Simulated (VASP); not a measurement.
# K in VASP: single point with PBE

Aim: the single point of K with PBE.

Everything below comes from runs of VASP 6.6.1. Logs are shortened: lines on timing, memory, paths and dates and some standing lists are left out, and cuts for length are marked.

**1. The cell of the first run**

The cell holds a sublattice, 1 atom: a = 3.879 Å, b = 3.879 Å, c = 8.632 Å, α = 102.99°, β = 102.99°, γ = 90.00°.

**2. Single point, PBE**

File INCAR:

```
SYSTEM = K
  PREC = Accurate
  ENCUT = 400
  EDIFF = 1E-6
  ISMEAR = 0
  SIGMA = 0.1
  LREAL = .False.
  LASPH = .True.
  NELM = 120
  ALGO = Normal
  ISIF = 2
  LWAVE = .False.
  LCHARG = .True.
  GGA = PE
  LELF = .True.
  LVHAR = .True.
  NBANDS = 10
  GGA_COMPAT = .False.
```

File KPOINTS:

```
regular mesh
0
Gamma
  8 8 8
  0 0 0
```

File POSCAR:

```
K
1.0
    0.0000000000     -3.8794440000      0.0000000000
    3.8794440000      0.0000000000      0.0000000000
   -1.9397220000      1.9397220000      8.1848800000
K
1
Direct
    0.0000000000      0.0000000000      0.0000000000
```

Potentials or basis: VASP PAW PBE potentials, release 64 (K_sv).

The run is started by

```bash
$ cat potpaw_PBE.64/K_sv/POTCAR > POTCAR
$ mpirun -np 1 vasp_std > vasp.out
```

OUTCAR:

```text
SYSTEM = K
   PREC = Accurate
   ENCUT = 400
   EDIFF = 1E-6
   ISMEAR = 0
   LREAL = .False.
   LASPH = .True.
   NELM = 120
   ISIF = 2
   GGA = PE

 ion  position               nearest neighbor table
   1  0.000  0.000  0.000-

  LATTYP: Found a body centered tetragonal cell.
 ALAT       =     3.8794440000
 C/A-ratio  =     4.2196149758

  Lattice vectors:

 A1 = (  -1.9397220000,  -1.9397220000,  -8.1848800000)
 A2 = (   1.9397220000,   1.9397220000,  -8.1848800000)
 A3 = (   1.9397220000,  -1.9397220000,   8.1848800000)

Analysis of symmetry for initial positions (statically):
=====================================================================
 Subroutine PRICEL returns:
 Original cell was already a primitive cell.

 Routine SETGRP: Setting up the symmetry group for a
 body centered tetragonal supercell.

 Subroutine GETGRP returns: Found 16 space group operations
 (whereof 16 operations were pure point group operations)
 out of a pool of 16 trial point group operations.

The static configuration has the point symmetry D_4h.

Analysis of symmetry for dynamics (positions and initial velocities):
=====================================================================
 Subroutine PRICEL returns:
 Original cell was already a primitive cell.

 Routine SETGRP: Setting up the symmetry group for a
 body centered tetragonal supercell.

 Subroutine GETGRP returns: Found 16 space group operations
 (whereof 16 operations were pure point group operations)
 out of a pool of 16 trial point group operations.

The dynamic configuration has the point symmetry D_4h.

 Subroutine INISYM returns: Found 16 space group operations
 (whereof 16 operations are pure point group operations),
 and found     1 'primitive' translations

----------------------------------------------------------------------------------------

                                     Primitive cell

  volume of cell :     123.1831

  direct lattice vectors                    reciprocal lattice vectors
     0.000000000 -3.879444000  0.000000000     0.000000000 -0.257768897  0.061088251
     3.879444000  0.000000000  0.000000000     0.257768897  0.000000000  0.061088251
    -1.939722000  1.939722000  8.184880000     0.000000000  0.000000000  0.122176501

  length of vectors
     3.879444000  3.879444000  8.632340557     0.264908623  0.264908623  0.122176501

  position of ions in fractional coordinates (direct lattice)
     0.000000000  0.000000000  0.000000000

  ion indices of the primitive-cell ions
   primitive index   ion index
                 1           1

----------------------------------------------------------------------------------------

 KPOINTS: regular mesh

Automatic generation of k-mesh.
 Grid dimensions read from file:
 generate k-points for:    8    8    8

 Generating k-lattice:

  Cartesian coordinates                     Fractional coordinates (reciprocal lattice)
     0.000000000 -0.032221112  0.007636031     0.125000000  0.000000000  0.000000000
     0.032221112  0.000000000  0.007636031     0.000000000  0.125000000  0.000000000
     0.000000000  0.000000000  0.015272063     0.000000000  0.000000000  0.125000000

  Length of vectors
     0.033113578  0.033113578  0.015272063

  Shift w.r.t. Gamma in fractional coordinates (k-lattice)
     0.000000000  0.000000000  0.000000000

 Subroutine IBZKPT returns following result:
 ===========================================

 Found     59 irreducible k-points:

 Following reciprocal coordinates:
            Coordinates               Weight
  0.000000  0.000000  0.000000      1.000000
  0.125000  0.000000 -0.000000      8.000000
  0.250000  0.000000 -0.000000      8.000000
  0.375000  0.000000 -0.000000      8.000000
  0.500000  0.000000 -0.000000      4.000000
  0.125000  0.125000 -0.000000      8.000000
[... 16 lines left out ...]
  0.125000  0.000000  0.125000      8.000000
  0.250000  0.000000  0.125000      8.000000
 [... further k-points ...]
   k-points           NKPTS =     59   k-points in BZ     NKDIM =     59   number of bands    NBANDS=     10
   number of dos      NEDOS =    301   number of ions     NIONS =      1
   total plane-waves  NPLWV =  43904
   dimension x,y,z NGX =    28 NGY =   28 NGZ =   56
   dimension x,y,z NGXF=    56 NGYF=   56 NGZF=  112
   ions per type =               1
   NGX,Y,Z   is equivalent  to a cutoff of  12.00, 12.00, 10.78 a.u.
   NGXF,Y,Z  is equivalent  to a cutoff of  24.00, 24.00, 21.57 a.u.
 SYSTEM =  K
   PREC   = accura    normal or accurate (medium, high low for compatibility)
   ISTART =      0    job   : 0-new  1-cont  2-samecut
   ICHARG =      2    charge: 1-file 2-atom 10-const
   ISPIN  =      1    spin polarized calculation?
   LNONCOLLINEAR =      F non collinear calculations
   LSORBIT =      F    spin-orbit coupling
   LASPH  =      T    aspherical Exc in radial PAW
   ENCUT  =  400.0 eV  29.40 Ry    5.42 a.u.   6.33  6.33 14.08*2*pi/ulx,y,z
   NELM   =    120;   NELMIN=  2; NELMDL= -5     # of ELM steps
   EDIFF  = 0.1E-05   stopping-criterion for ELM
   LREAL  =      F    real-space projection
   EDIFFG = 0.1E-04   stopping-criterion for IOM
   NSW    =      0    number of steps for IOM
   IBRION =     -1    ionic relax: 0-MD 1-quasi-New 2-CG
   NFREE  =      0    steps in history (QN), initial steepest desc. (CG)
   ISIF   =      2    stress and relaxation
   ISYM   =      2    0-nonsym 1-usesym 2-fastsym
   POTIM  = 0.5000    time-step for ionic-motion
   TEBEG  =    0.0;   TEEND  =   0.0 temperature during run
   PSTRESS=    0.0 pullay stress
   NELECT =       9.0000    total number of electrons
   NUPDOWN=      -1.0000    fix difference up-down
   EMIN   =  10.00;   EMAX   =-10.00  energy-range for DOS
   EFERMI =   0.00;   METHOD = LEGACY
   ISMEAR =     0;   SIGMA  =   0.10  broadening in eV -4-tet -1-fermi 0-gaus
   EFERMI_NEDOS =   21; number of points for ismear=-14 and -15
   IALGO  =     38    algorithm
   IMIX   =      4    mixing-type and parameters
     AMIX     =   0.40;   BMIX     =  1.00
     AMIX_MAG =   1.60;   BMIX_MAG =  1.00
  volume/ion in A,a.u.               =     123.18       831.28
  Fermi-wavevector in a.u.,A,eV,Ry     =   0.684392  1.293314  6.372875  0.468393
  Thomas-Fermi vector in A             =   1.764032
   LORBIT       =      0    0 simple, 1 ext, 2 COOP (PROOUT), +10 PAW based schemes
   GGA     = PE    functional components
   LHFCALC =     F    Hartree Fock is set to
   AEXX    =    0.0000 exact exchange contribution
   IVDW    =     0    specifies the selected vdW correction
   LEPSILON=     F    determine dielectric tensor
   LRPA    =     F    only Hartree local field effects (RPA)
 non-spin polarized calculation
 Gauss-broadening in eV      SIGMA  =   0.10
  energy-cutoff  :      400.00
  volume of cell :      123.18
 maximum number of plane-waves:      2260
 NGX is ok and might be reduce to    28
   NGX = 13   NGY = 13   NGZ = 29

 number of electron       9.0000001 magnetization

 Free energy of the ion-electron system (eV)
  ---------------------------------------------------
  ext. energy  EPLUGINS =         0.00000000
  ---------------------------------------------------
  free energy    TOTEN  =        -0.69176670 eV

  energy without entropy =       -0.68510152  energy(sigma->0) =       -0.68843411

 E-fermi :  -0.8622     XC(G=0):  -4.0489

 val. band max:       -0.8837200288   @ k =  -0.3750   0.1250   0.0000
 cond. band min:      -0.8435203178   @ k =   0.3750   0.1250  -0.0000
 fundamental gap:      0.0401997110
 Fermi energy:        -0.8621807748

 k-point     1 :       0.0000    0.0000    0.0000
  band No.  band energies     occupation
      1     -33.3537      2.00000
      2     -16.8563      2.00000
      3     -16.7304      2.00000
      4     -16.7304      2.00000
      5      -2.6220      2.00000
      6       0.0370      0.00000
      7       0.5359      0.00000
      8       2.1584      0.00000
      9       3.9334      0.00000
     10       4.8282      0.00000

 k-point     2 :       0.1250    0.0000   -0.0000
  band No.  band energies     occupation
      1     -33.3514      2.00000
      2     -16.8526      2.00000
      3     -16.7635      2.00000
      4     -16.7275      2.00000
      5      -2.4296      2.00000
      6       0.0707      0.00000
      7       0.7763      0.00000
      8       2.1799      0.00000
      9       3.9600      0.00000
     10       4.4040      0.00000

 k-point     3 :       0.2500    0.0000   -0.0000
  band No.  band energies     occupation
      1     -33.3459      2.00000
      2     -16.8435      2.00000
      3     -16.8421      2.00000
      4     -16.7207      2.00000
      5      -1.8761      2.00000
      6       0.2596      0.00000
      7       1.3661      0.00000
      8       2.0011      0.00000
      9       3.4469      0.00000
     10       4.1446      0.00000

 k-point     4 :       0.3750    0.0000   -0.0000
  band No.  band energies     occupation
      1     -33.3403      2.00000
      2     -16.9192      2.00000
      3     -16.8345      2.00000
      4     -16.7138      2.00000
      5      -1.0201      1.97444
      6       0.6171      0.00000
      7       1.1930      0.00000
      8       2.0845      0.00000
      9       2.6673      0.00000
     10       4.2297      0.00000
[... 222 lines left out ...]
 k-point    22 :       0.0000    0.0000    0.1250
  band No.  band energies     occupation
      1     -33.3537      2.00000
      2     -16.8563      2.00000
      3     -16.7304      2.00000
      4     -16.7304      2.00000
      5      -2.6082      2.00000
      6      -0.1820      0.00000
      7       0.8021      0.00000
      8       2.1581      0.00000
      9       3.8699      0.00000
     10       4.8304      0.00000

 k-point    23 :       0.1250    0.0000    0.1250
  band No.  band energies     occupation
      1     -33.3514      2.00000
      2     -16.8526      2.00000
      3     -16.7635      2.00000
      4     -16.7275      2.00000
      5      -2.4027      2.00000
      6      -0.2140      0.00000
      7       1.1518      0.00000
      8       2.1787      0.00000
      9       3.7834      0.00000
     10       4.5103      0.00000

 k-point    24 :       0.2500    0.0000    0.1250
  band No.  band energies     occupation
      1     -33.3459      2.00000
      2     -16.8436      2.00000
      3     -16.8421      2.00000
      4     -16.7207      2.00000
      5      -1.8372      2.00000
      6       0.0062      0.00000
      7       1.7347      0.00000
      8       1.9938      0.00000
      9       3.3053      0.00000
     10       4.3083      0.00000

 [... further k-points ...]

------------------------ aborting loop because EDIFF is reached ----------------------------------------

  FORCE on cell =-STRESS in cart. coord.  units (eV):
  Direction    XX          YY          ZZ          XY          YZ          ZX
  --------------------------------------------------------------------------------------
  -------------------------------------------------------------------------------------
  Total        0.7206101      0.7206101     -0.0576995      0.0000000     -0.0000000      0.0000000
  in kB        9.3725905      9.3725905     -0.7504662      0.0000000     -0.0000000      0.0000000
  external PRESSURE =       5.9982383 kB  Pullay stress =       0.0000000 kB

 VOLUME and BASIS-vectors are now :
 -----------------------------------------------------------------------------
  energy-cutoff  :      400.00
  volume of cell :      123.18
      direct lattice vectors                 reciprocal lattice vectors
     0.000000000 -3.879444000  0.000000000     0.000000000 -0.257768897  0.061088251
     3.879444000  0.000000000  0.000000000     0.257768897  0.000000000  0.061088251
    -1.939722000  1.939722000  8.184880000     0.000000000  0.000000000  0.122176501

 POSITION                                       TOTAL-FORCE (eV/Angst)
 -----------------------------------------------------------------------------------
      0.00000      0.00000      0.00000         0.000000      0.000000      0.000000
 -----------------------------------------------------------------------------------
    total drift:                                0.000000      0.000000     -0.000000

  FREE ENERGIE OF THE ION-ELECTRON SYSTEM (eV)
  ---------------------------------------------------
  free  energy   TOTEN  =        -0.6917667045 eV

  energy  without entropy=       -0.6851015162  energy(sigma->0) =       -0.68843411
```

Wall time 29 s (1 thread of Intel Xeon Platinum 8375C at 2.90GHz (Ice Lake), shared host); peak memory 0.21 GiB.

Results:

- Free energy: -0.6918 eV
- Pressure: 0.6 GPa
- Band gap on the k mesh: zero (an odd number of electrons rules out a gap without spin polarisation)

Stress tensor (GPa, compression positive):
```
 0.94  0.00  0.00
 0.00  0.94  0.00
 0.00  0.00 -0.08
```

The gap in the log of VASP goes by the Fermi energy; the results here count the filled bands.